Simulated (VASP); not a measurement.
TaN, 4 atoms in the cell. Symmetry: Fm-3m, No. 225, cubic system. Conventional cell: a = 4.441 Å, b = 4.441 Å, c = 4.441 Å, α = 90.00°, β = 90.00°, γ = 90.00°. Ta (site symmetry m-3m) has 6 N at 2.22 Å within 2.9 Å. N (site symmetry m-3m) has 6 Ta at 2.22 Å within 2.9 Å.  This cell differs from its parent crystal: equal strain along all axes, cell held: +1.5 %.

* Program: VASP 6.6.1
* Task: single point
* Functional: PBEsol
* Potentials or basis: VASP PAW PBE potentials, release 64 (Ta_pv, N)
* Cutoff: 520 eV
* k mesh: 16 × 16 × 12
* Occupations: gaussian, width 0.1 eV
* Spin: no spin polarisation
* Dipole correction: no
* Further INCAR settings: ALGO = Normal; EDIFF = 1e-06; NBANDS = 24

Potentials or basis: VASP PAW PBE potentials, release 64 (Ta_pv, N).

Command:

```bash
$ cat potpaw_PBE.64/Ta_pv/POTCAR potpaw_PBE.64/N/POTCAR > POTCAR
$ mpirun -np 1 vasp_std > vasp.out
```

Hardware: 1 thread of Intel(R) Xeon(R) Platinum 8559C (Emerald Rapids), with other jobs on the host.

Task: Estimate the wall time of this run.

Result: Run time: 2.5 min on 1 thread of Intel(R) Xeon(R) Platinum 8559C (Emerald Rapids), with other jobs on the host, peak memory 0.37 GiB. Counts: scf iterations 13, k points 315.
